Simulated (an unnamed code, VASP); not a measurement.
# One calculation of W, two programs

```
W
1.0
     0.00000    0.00000    3.26619
     3.26619    0.00000    0.00000
     0.00000    3.26619    0.00000
W
2
Direct
  0.00000 0.00000 0.00000
  0.50000 0.50000 0.50000
```

Alike in both runs: task single point; functional r2SCAN; k mesh 6 × 6 × 6; occupations fermi-dirac, width 0.15 eV; no spin polarisation.

```csv
,VASP,unnamed code
version,VASP 6.6.1,unnamed code
potentials or method,"VASP PAW PBE potentials, release 64 (W_sv)",PAW plane waves
plane-wave cutoff (eV),550,500
valence electrons in the cell,28,28
```

|  | VASP | unnamed code | unnamed code less VASP |
| --- | --- | --- | --- |
| gap on the k mesh at the Fermi level (eV) | none | none | - |
| pressure (GPa) | -23.6 | -24.4 | -0.80 |

VASP's potentials were made for PBE, not for r2SCAN. A gap of «none» marks a metal or a gap that the smearing closes.

Neither program's run includes spin-orbit coupling.

Run times:

|  | VASP | unnamed code |
| --- | --- | --- |
| wall time | not given | 1 s |
| run on | 1 core | 1 thread |
| processor | AMD EPYC 7R13 (Zen 3) | AMD EPYC 9R14 (Zen 4) |
| launch command | `mpirun -np 1 vasp_std > vasp.out` | `dft run input.yaml --threads 1 --pin off --max-ram 2560MiB --backend cpu --events-out ev --progress --plain --runs-dir out` |

Each time is that of a single run on a host shared with other jobs, which can slow it. A run may also have computed things that aren't shown. The unnamed code was a development build.
